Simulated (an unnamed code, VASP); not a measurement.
**C: VASP beside the unnamed code**

File INCAR:

```
SYSTEM = C
PREC = Accurate
ENCUT = 520
EDIFF = 1E-6
ISMEAR = -1
SIGMA = 0.03
LREAL = .False.
LASPH = .True.
NELM = 100
ALGO = Normal
ISIF = 2
LWAVE = .False.
LCHARG = .False.
GGA = PS
NBANDS = 11
```

File KPOINTS:

```
regular mesh
0
Gamma
  17 17 17
  0 0 0
```

The input POSCAR:

```
C
1.0
    1.2403066100      0.7160913551      3.3470108394
   -1.2403066100      0.7160913551      3.3470108394
    0.0000000000     -1.4321827102      3.3470108394
C
2
Direct
    0.1640000000      0.1640000000      0.1640000000
    0.8360000000      0.8360000000      0.8360000000
```

Input for the unnamed code:

```yaml
crystal:
  lattice:
    - [1.24030661, 0.7160913551, 3.3470108394]
    - [-1.24030661, 0.7160913551, 3.3470108394]
    - [0.0, -1.4321827102, 3.3470108394]
  atoms:
    - { symbol: C, position: [0.164, 0.164, 0.164] }
    - { symbol: C, position: [0.836, 0.836, 0.836] }
kpoints:
  mp_grid: { grid: [17, 17, 17] }
  band_path:
    path:
      - [0.0, 0.0, 0.0]
      - [0.5, 0.5, 0.5]
      - [0.8028170692, 0.1971829308, 0.5]
      - [0.5, -0.1971829308, 0.1971829308]
      - [0.5, 0.0, 0.0]
      - [0.0, 0.0, 0.0]
      - [0.3485914654, -0.3485914654, 0.0]
      - [0.6514085346, 0.0, 0.3485914654]
      - [0.5, 0.0, 0.5]
    npoints: 5
scf:
  occupations: { method: fermi_dirac, width: 0.03 }
hamiltonian:
  xc: pbesol
  pseudopotentials: { kind: all_electron, lapw: { basis_error: 0.0005 } }
output:
  forces: true
  stress: true
  eigenvalues: true
```

Change from the starting cell: equal xx and yy strain of +1 %.

Alike in both runs: task single point; functional PBEsol; k mesh 17 × 17 × 17; occupations fermi-dirac, width 0.03 eV; no spin polarisation.

|  | VASP | unnamed code |
| --- | --- | --- |
| version | VASP 6.6.1 | unnamed code |
| potentials or method | VASP PAW PBE potentials, release 64 (C), cutoff 520 eV | all-electron LAPW, scalar-relativistic |

The unnamed code gave:

```
pressure (GPa)                                                : -7.0
traceless stress, the component that is largest in VASP (GPa) : 7.91
rms of the force components (eV/Å)                            : 0.505
```

Q: Which values does VASP return?

A: Pressure (GPa): -6.3; traceless stress, the component that is largest in VASP (GPa): 7.14; rms of the force components (eV/Å): 0.503.

VASP's potentials were made for PBE, not for PBEsol. Atom by atom the forces differ by 0.003 eV/Å (rms over components). The unnamed code ran all-electron here, and VASP with PAW potentials.

Time and hardware:

|  | VASP | unnamed code |
| --- | --- | --- |
| wall time | not given | 25 s |
| run on | 1 core | 1 thread |
| processor | AMD EPYC 9R45 (Zen 5) | Intel Xeon 6975P-C (Granite Rapids) |
| launch command | `mpirun -np 1 vasp_std > vasp.out` | `dft run input.yaml --threads 1 --pin off --max-ram 3072MiB --backend cpu --events-out ev --progress --plain --runs-dir out` |

Each time is that of a single run on a host shared with other jobs, which can slow it. A run may also have computed things that aren't shown. The unnamed code was a development build. These times show the scale of the cost.
